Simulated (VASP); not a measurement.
**W: single point with PBEsol**

W:

```
W
1.0
    -1.59730    1.59730    1.66119
     1.59730   -1.59730    1.66119
     1.59730    1.59730   -1.66119
W
1
Direct
  0.00000 0.00000 0.00000
```

This cell differs from its parent crystal: strain +0.000 along x and y, +0.040 along z.

```
Program             : VASP 6.6.1
Task                : single point
Functional          : PBEsol
Potentials or basis : VASP PAW PBE potentials, release 64 (W_sv)
Cutoff              : 500 eV
k mesh              : 20 × 20 × 20
Occupations         : gaussian, width 0.15 eV
Spin                : no spin polarisation
```

* Pressure: -20.8 GPa
* Band gap on the k mesh: zero (bands 7 and 8 overlap by 5.48 eV)

Stress tensor (GPa, compression positive):
```
-17.09   0.00   0.00
  0.00 -17.09   0.00
  0.00   0.00 -28.07
```

Levels at points of the mesh, in eV from the Fermi level:
```tsv
k point	band 5	band 6	band 7	band 8	band 9	band 10
(0.00, 0.00, 0.00)	-9.29	-1.28	-1.28	-0.82	1.74	2.35
(0.50, 0.00, 0.00)	-5.89	-3.10	0.39	1.61	2.82	5.51
(0.50, 0.50, 0.00)	-5.86	-3.59	0.67	2.33	3.04	5.63
(0.50, 0.50, 0.50)	-5.40	-5.29	4.59	4.74	4.74	7.03
```

Run time: 92 s on 1 thread of Intel(R) Xeon(R) Processor (Emerald Rapids), on a shared host, peak memory 0.23 GiB.

Caveat: the cell differs from its parent crystal (strain +0.000 along x and y, +0.040 along z); the stress differs along the axes, from -28 to -17 GPa; the PAW data sets were made with another functional, which shifts forces and pressure a little; spin-orbit coupling is left out, which moves the levels of the heavy elements.
